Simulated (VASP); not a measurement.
# Si3Bi2Te2 (R-3m) in VASP: notebook

Runs on Si3Bi2Te2. Level: PBE. Tasks: single point.

All numbers are computed with VASP 6.6.1; they aren't measurements. Logs are shortened: lines on timing, memory, paths and dates and some standing lists are left out, and cuts for length are marked.

## 1. The cell of the first run

It takes space group R-3m (No. 166, trigonal). Conventional cell: a = 6.131 Å, b = 6.131 Å, c = 16.460 Å, α = 90.00°, β = 90.00°, γ = 120.00°. Within 3.9 Å of Si (site symmetry 2/m) lie 2 Te at 2.93 Å and 4 Bi at 3.07 to 3.26 Å and 4 Si at 3.07 Å. Bi (site symmetry -3m) has 6 Si at 3.26 Å and 6 Te at 3.56 Å within 4.3 Å. Bi (site symmetry -3m) has 6 Si at 3.07 Å and 2 Te at 3.15 Å within 4.0 Å. Within 3.9 Å of Te (site symmetry 3m) lie 3 Si at 2.93 Å and 4 Bi at 3.15 to 3.56 Å and 3 Te at 3.63 Å.

## 2. Single point, PBE

INCAR reads:

```
SYSTEM = Si3Bi2Te2
PREC = Accurate
ENCUT = 500
EDIFF = 1E-6
ISMEAR = 0
SIGMA = 0.2
LREAL = .False.
LASPH = .True.
NELM = 120
ALGO = Normal
ISIF = 2
LWAVE = .False.
LCHARG = .True.
GGA = PE
LELF = .True.
LVHAR = .True.
NBANDS = 36
GGA_COMPAT = .False.
```

KPOINTS reads:

```
regular mesh
0
Gamma
  3 3 3
  0 0 0
```

POSCAR reads:

```
Si3Bi2Te2
1.0
    3.0656552559      1.7699568873      5.4867164145
   -3.0656552559      1.7699568873      5.4867164145
    0.0000000000     -3.5399137745      5.4867164145
Si Bi Te
3 2 2
Direct
    0.0000000000      0.0000000000      0.5000000000
    0.5000000000      0.0000000000      0.0000000000
    0.0000000000      0.5000000000      0.0000000000
    0.0000000000      0.0000000000      0.0000000000
    0.5000000000      0.5000000000      0.5000000000
    0.3085461606      0.3085461606      0.3085461606
    0.6914538394      0.6914538394      0.6914538394
```

Potentials or basis: VASP PAW PBE potentials, release 64 (Si, Bi_d, Te).

The run is started by

```sh
> cat potpaw_PBE.64/Si/POTCAR potpaw_PBE.64/Bi_d/POTCAR potpaw_PBE.64/Te/POTCAR > POTCAR
> mpirun -np 1 vasp_std > vasp.out
```

OUTCAR:

```text
SYSTEM = Si3Bi2Te2
   PREC = Accurate
   ENCUT = 500
   EDIFF = 1E-6
   ISMEAR = 0
   LREAL = .False.
   LASPH = .True.
   NELM = 120
   ISIF = 2
   GGA = PE

 ion  position               nearest neighbor table
   1  0.000  0.000  0.500-   6 2.93   7 2.93   5 3.07   5 3.07   3 3.07   2 3.07   2 3.07   3 3.07
                             4 3.26   4 3.26
   2  0.500  0.000  0.000-   6 2.93   7 2.93   3 3.07   3 3.07   1 3.07   5 3.07   1 3.07   5 3.07
                             4 3.26   4 3.26
   3  0.000  0.500  0.000-   6 2.93   7 2.93   2 3.07   2 3.07   1 3.07   1 3.07   5 3.07   5 3.07
                             4 3.26   4 3.26
   4  0.000  0.000  0.000-   1 3.26   1 3.26   3 3.26   2 3.26   3 3.26   2 3.26   7 3.56   6 3.56
                             7 3.56   6 3.56   7 3.56   6 3.56
   5  0.500  0.500  0.500-   1 3.07   1 3.07   2 3.07   2 3.07   3 3.07   3 3.07   6 3.15   7 3.15

   6  0.309  0.309  0.309-   2 2.93   3 2.93   1 2.93   5 3.15   4 3.56   4 3.56   4 3.56   7 3.63
                             7 3.63   7 3.63
   7  0.691  0.691  0.691-   2 2.93   3 2.93   1 2.93   5 3.15   4 3.56   4 3.56   4 3.56   6 3.63
                             6 3.63   6 3.63

  LATTYP: Found a trigonal (rhomboedric) cell.
 ALAT       =     6.5295517874
 COS(alpha) =     0.5591306725

  Lattice vectors:

 A1 = (   3.0656552559,   1.7699568873,   5.4867164145)
 A2 = (  -3.0656552559,   1.7699568873,   5.4867164145)
 A3 = (   0.0000000000,  -3.5399137745,   5.4867164145)

Analysis of symmetry for initial positions (statically):
=====================================================================
 Subroutine PRICEL returns:
 Original cell was already a primitive cell.

 Routine SETGRP: Setting up the symmetry group for a
 trigonal (rhombohedral) supercell.

 Subroutine GETGRP returns: Found 12 space group operations
 (whereof 12 operations were pure point group operations)
 out of a pool of 12 trial point group operations.

The static configuration has the point symmetry D_3d.

Analysis of symmetry for dynamics (positions and initial velocities):
=====================================================================
 Subroutine PRICEL returns:
 Original cell was already a primitive cell.

 Routine SETGRP: Setting up the symmetry group for a
 trigonal (rhombohedral) supercell.

 Subroutine GETGRP returns: Found 12 space group operations
 (whereof 12 operations were pure point group operations)
 out of a pool of 12 trial point group operations.

The dynamic configuration has the point symmetry D_3d.

 Subroutine INISYM returns: Found 12 space group operations
 (whereof 12 operations are pure point group operations),
 and found     1 'primitive' translations

----------------------------------------------------------------------------------------

                                     Primitive cell

  volume of cell :     178.6281

  direct lattice vectors                    reciprocal lattice vectors
     3.065655256  1.769956887  5.486716415     0.163097269  0.094164252  0.060752791
    -3.065655256  1.769956887  5.486716415    -0.163097269  0.094164252  0.060752791
     0.000000000 -3.539913774  5.486716415     0.000000000 -0.188328504  0.060752791

  length of vectors
     6.529551787  6.529551787  6.529551787     0.197885136  0.197885136  0.197885136

  position of ions in fractional coordinates (direct lattice)
     0.000000000  0.000000000  0.500000000
     0.500000000  1.000000000  0.000000000
     1.000000000  0.500000000  0.000000000
     0.000000000  0.000000000  0.000000000
     0.500000000  0.500000000  0.500000000
     0.308546161  0.308546161  0.308546161
     0.691453839  0.691453839  0.691453839

  ion indices of the primitive-cell ions
   primitive index   ion index
                 1           1
                 2           2
                 3           3
                 4           4
                 5           5
                 6           6
                 7           7

----------------------------------------------------------------------------------------

 KPOINTS: regular mesh

Automatic generation of k-mesh.
 Grid dimensions read from file:
 generate k-points for:    3    3    3

 Generating k-lattice:

  Cartesian coordinates                     Fractional coordinates (reciprocal lattice)
     0.054365756  0.031388084  0.020250930     0.333333333  0.000000000  0.000000000
    -0.054365756  0.031388084  0.020250930     0.000000000  0.333333333  0.000000000
     0.000000000 -0.062776168  0.020250930     0.000000000  0.000000000  0.333333333

  Length of vectors
     0.065961712  0.065961712  0.065961712

  Shift w.r.t. Gamma in fractional coordinates (k-lattice)
     0.000000000  0.000000000  0.000000000

 Subroutine IBZKPT returns following result:
 ===========================================

 Found      6 irreducible k-points:

 Following reciprocal coordinates:
            Coordinates               Weight
  0.000000  0.000000  0.000000      1.000000
  0.333333  0.000000 -0.000000      6.000000
  0.333333  0.333333 -0.000000      6.000000
 -0.333333  0.333333  0.000000      6.000000
  0.333333  0.333333  0.333333      2.000000
 -0.333333  0.333333  0.333333      6.000000
   k-points           NKPTS =      6   k-points in BZ     NKDIM =      6   number of bands    NBANDS=     36
   number of dos      NEDOS =    301   number of ions     NIONS =      7
   total plane-waves  NPLWV = 110592
   dimension x,y,z NGX =    48 NGY =   48 NGZ =   48
   dimension x,y,z NGXF=    96 NGYF=   96 NGZF=   96
   ions per type =               3   2   2
   NGX,Y,Z   is equivalent  to a cutoff of  12.22, 12.22, 12.22 a.u.
   NGXF,Y,Z  is equivalent  to a cutoff of  24.44, 24.44, 24.44 a.u.
 SYSTEM =  Si3Bi2Te2
   PREC   = accura    normal or accurate (medium, high low for compatibility)
   ISTART =      0    job   : 0-new  1-cont  2-samecut
   ICHARG =      2    charge: 1-file 2-atom 10-const
   ISPIN  =      1    spin polarized calculation?
   LNONCOLLINEAR =      F non collinear calculations
   LSORBIT =      F    spin-orbit coupling
   LASPH  =      T    aspherical Exc in radial PAW
   ENCUT  =  500.0 eV  36.75 Ry    6.06 a.u.  11.90 11.90 11.90*2*pi/ulx,y,z
   NELM   =    120;   NELMIN=  2; NELMDL= -5     # of ELM steps
   EDIFF  = 0.1E-05   stopping-criterion for ELM
   LREAL  =      F    real-space projection
   EDIFFG = 0.1E-04   stopping-criterion for IOM
   NSW    =      0    number of steps for IOM
   IBRION =     -1    ionic relax: 0-MD 1-quasi-New 2-CG
   NFREE  =      0    steps in history (QN), initial steepest desc. (CG)
   ISIF   =      2    stress and relaxation
   ISYM   =      2    0-nonsym 1-usesym 2-fastsym
   POTIM  = 0.5000    time-step for ionic-motion
   TEBEG  =    0.0;   TEEND  =   0.0 temperature during run
   PSTRESS=    0.0 pullay stress
   NELECT =      54.0000    total number of electrons
   NUPDOWN=      -1.0000    fix difference up-down
   EMIN   =  10.00;   EMAX   =-10.00  energy-range for DOS
   EFERMI =   0.00;   METHOD = LEGACY
   ISMEAR =     0;   SIGMA  =   0.20  broadening in eV -4-tet -1-fermi 0-gaus
   EFERMI_NEDOS =   21; number of points for ismear=-14 and -15
   IALGO  =     38    algorithm
   IMIX   =      4    mixing-type and parameters
     AMIX     =   0.40;   BMIX     =  1.00
     AMIX_MAG =   1.60;   BMIX_MAG =  1.00
  volume/ion in A,a.u.               =      25.52       172.21
  Fermi-wavevector in a.u.,A,eV,Ry     =   1.098726  2.076292 16.424944  1.207199
  Thomas-Fermi vector in A             =   2.235109
   LORBIT       =      0    0 simple, 1 ext, 2 COOP (PROOUT), +10 PAW based schemes
   GGA     = PE    functional components
   LHFCALC =     F    Hartree Fock is set to
   AEXX    =    0.0000 exact exchange contribution
   IVDW    =     0    specifies the selected vdW correction
   LEPSILON=     F    determine dielectric tensor
   LRPA    =     F    only Hartree local field effects (RPA)
 non-spin polarized calculation
 Gauss-broadening in eV      SIGMA  =   0.20
  energy-cutoff  :      500.00
  volume of cell :      178.63
 maximum number of plane-waves:      4557
   NGX = 23   NGY = 23   NGZ = 23

 number of electron      53.9999998 magnetization

 Free energy of the ion-electron system (eV)
  ---------------------------------------------------
  ext. energy  EPLUGINS =         0.00000000
  ---------------------------------------------------
  free energy    TOTEN  =       -27.19333082 eV

  energy without entropy =      -27.10731466  energy(sigma->0) =      -27.15032274

 E-fermi :   7.5261     XC(G=0): -10.0499

 val. band max:        7.4050255902   @ k =   0.3333   0.0000  -0.0000
 cond. band min:       7.5797012969   @ k =   0.3333   0.3333  -0.0000
 fundamental gap:      0.1746757067
 Fermi energy:         7.5260833178

 k-point     1 :       0.0000    0.0000    0.0000
  band No.  band energies     occupation
      1     -15.7433      2.00000
      2     -15.7433      2.00000
      3     -15.6998      2.00000
      4     -15.6998      2.00000
      5     -15.6797      2.00000
      6     -15.4919      2.00000
[... 28 lines left out ...]
     35      12.3957      0.00000
     36      12.4957      0.00000

 k-point     2 :       0.3333    0.0000   -0.0000
  band No.  band energies     occupation
      1     -15.7434      2.00000
      2     -15.7430      2.00000
      3     -15.6996      2.00000
      4     -15.6996      2.00000
      5     -15.6793      2.00000
      6     -15.4916      2.00000
[... 28 lines left out ...]
     35      10.9132      0.00000
     36      11.7774      0.00000

 k-point     3 :       0.3333    0.3333   -0.0000
  band No.  band energies     occupation
      1     -15.7434      2.00000
      2     -15.7430      2.00000
      3     -15.6996      2.00000
      4     -15.6996      2.00000
      5     -15.6793      2.00000
      6     -15.4916      2.00000
[... 28 lines left out ...]
     35      11.1006      0.00000
     36      11.6829      0.00000

 k-point     4 :      -0.3333    0.3333    0.0000
  band No.  band energies     occupation
      1     -15.7432      2.00000
      2     -15.7431      2.00000
      3     -15.6996      2.00000
      4     -15.6995      2.00000
      5     -15.6791      2.00000
      6     -15.4914      2.00000
[... 28 lines left out ...]
     35      10.6027      0.00000
     36      10.6256      0.00000

 k-point     5 :       0.3333    0.3333    0.3333
  band No.  band energies     occupation
      1     -15.7432      2.00000
      2     -15.7432      2.00000
      3     -15.6994      2.00000
      4     -15.6994      2.00000
      5     -15.6794      2.00000
      6     -15.4920      2.00000
[... 28 lines left out ...]
     35      11.1472      0.00000
     36      12.0856      0.00000

 k-point     6 :      -0.3333    0.3333    0.3333
  band No.  band energies     occupation
      1     -15.7434      2.00000
      2     -15.7429      2.00000
      3     -15.6995      2.00000
      4     -15.6994      2.00000
      5     -15.6792      2.00000
      6     -15.4916      2.00000
[... 28 lines left out ...]
     35      10.7195      0.00000
     36      11.4188      0.00000

------------------------ aborting loop because EDIFF is reached ----------------------------------------

  FORCE on cell =-STRESS in cart. coord.  units (eV):
  Direction    XX          YY          ZZ          XY          YZ          ZX
  --------------------------------------------------------------------------------------
  -------------------------------------------------------------------------------------
  Total       -0.3948597     -0.3948597     -0.2059649      0.0000000     -0.0000000      0.0000000
  in kB       -3.5416332     -3.5416332     -1.8473706      0.0000000     -0.0000000      0.0000000
  external PRESSURE =      -2.9768790 kB  Pullay stress =       0.0000000 kB

 VOLUME and BASIS-vectors are now :
 -----------------------------------------------------------------------------
  energy-cutoff  :      500.00
  volume of cell :      178.63
      direct lattice vectors                 reciprocal lattice vectors
     3.065655256  1.769956887  5.486716415     0.163097269  0.094164252  0.060752791
    -3.065655256  1.769956887  5.486716415    -0.163097269  0.094164252  0.060752791
     0.000000000 -3.539913774  5.486716415     0.000000000 -0.188328504  0.060752791

 POSITION                                       TOTAL-FORCE (eV/Angst)
 -----------------------------------------------------------------------------------
      0.00000     -1.76996      2.74336         0.000000     -0.000000      0.000000
      1.53283      0.88498      2.74336        -0.000000     -0.000000      0.000000
     -1.53283      0.88498      2.74336         0.000000     -0.000000     -0.000000
      0.00000      0.00000      0.00000         0.000000     -0.000000      0.000000
      0.00000      0.00000      8.23007         0.000000     -0.000000      0.000000
      0.00000      0.00000      5.07872         0.000000     -0.000000     -0.006937
      0.00000      0.00000     11.38143         0.000000      0.000000      0.006937
 -----------------------------------------------------------------------------------
    total drift:                                0.000000     -0.000000     -0.000000

  FREE ENERGIE OF THE ION-ELECTRON SYSTEM (eV)
  ---------------------------------------------------
  free  energy   TOTEN  =       -27.1933308249 eV

  energy  without entropy=      -27.1073146563  energy(sigma->0) =      -27.15032274
```

It took 75 s on 1 thread of Intel Xeon Platinum 8488C (Sapphire Rapids), shared host; peak memory 0.32 GiB.

What came out:

- Free energy: -27.1933 eV
- Pressure: -0.3 GPa
- Largest force: 0.007 eV/Å
- Band gap on the k mesh: zero (bands 27 and 28 overlap by 0.87 eV)

Forces in eV/Å, atoms in the order of the input:
```
Si   0.000  0.000  0.000
Si   0.000  0.000  0.000
Si   0.000  0.000  0.000
Bi   0.000  0.000  0.000
Bi   0.000  0.000  0.000
Te   0.000  0.000 -0.007
Te   0.000  0.000  0.007
```

Stress tensor (GPa, compression positive):
```
-0.35  0.00  0.00
 0.00 -0.35  0.00
 0.00  0.00 -0.18
```

Caveat: the k points lie up to 0.41 Å⁻¹ apart, too coarse for converged energies and pressures of a metal; spin-orbit coupling is left out, which moves the levels of the heavy elements.

## 3. Single point, PBE

This run uses another cell than the first one, of 25.42 Å³/atom.

INCAR reads:

```
ALGO = Normal
EDIFF = 1E-6
ENCUT = 500
GGA = PE
GGA_COMPAT = False
ISIF = 2
ISMEAR = 0
LASPH = True
LCHARG = False
LREAL = False
LWAVE = False
NBANDS = 36
NELM = 120
PREC = Accurate
SIGMA = 0.2
```

KPOINTS reads:

```
k-points
0
Gamma
  3 3 3
```

POSCAR reads:

```
Si3Bi2Te2
1.0
    3.0597281903      1.7665348926      5.4860971415
   -3.0597281903      1.7665348926      5.4860971415
    0.0000000000     -3.5330697905      5.4860971398
Si Bi Te
3 2 2
Direct
    0.0000000000      0.5000000000      0.0000000000
    0.0000000000      0.0000000000      0.5000000000
    0.5000000000      0.0000000000      0.0000000000
    0.5000000000      0.5000000000      0.5000000000
    0.0000000000      0.0000000000      0.0000000000
    0.3084111322      0.3084111322      0.3084111322
    0.6915888678      0.6915888678      0.6915888678
```

Potentials or basis: VASP PAW PBE potentials, release 64 (Si, Bi_d, Te).

The run is started by

```sh
> cat potpaw_PBE.64/Si/POTCAR potpaw_PBE.64/Bi_d/POTCAR potpaw_PBE.64/Te/POTCAR > POTCAR
> mpirun -np 1 vasp_std > vasp.out
```

Run time: 57 s. Hardware: 1 thread of Intel Xeon Platinum 8488C (Sapphire Rapids), shared host; peak memory 0.32 GiB.

Results (log left out):

```yaml
Free_energy: -27.1942 eV
Pressure: -0.1 GPa
Largest_force: 0.011 eV/Å
Band_gap_on_the_k_mesh: zero (bands 27 and 28 overlap by 0.87 eV)
```

Forces in eV/Å, atoms in the order of the input:
```
Si   0.000  0.000  0.000
Si   0.000  0.000  0.000
Si   0.000  0.000  0.000
Bi   0.000  0.000  0.000
Bi   0.000  0.000  0.000
Te   0.000  0.000  0.011
Te   0.000  0.000 -0.011
```

Stress tensor (GPa, compression positive):
```
-0.13  0.00  0.00
 0.00 -0.13  0.00
 0.00  0.00 -0.03
```

Levels at points of the mesh, in eV from the Fermi level:
```tsv
k point	band 23	band 24	band 25	band 26	band 27	band 28	band 29	band 30
(0.00, 0.00, 0.00)	-3.85	-2.86	-2.86	-0.51	0.64	1.49	1.49	2.59
```

Caveat: the k points lie up to 0.42 Å⁻¹ apart, too coarse for converged energies and pressures of a metal; spin-orbit coupling is left out, which moves the levels of the heavy elements.

(Continued in part 2 of 2.)
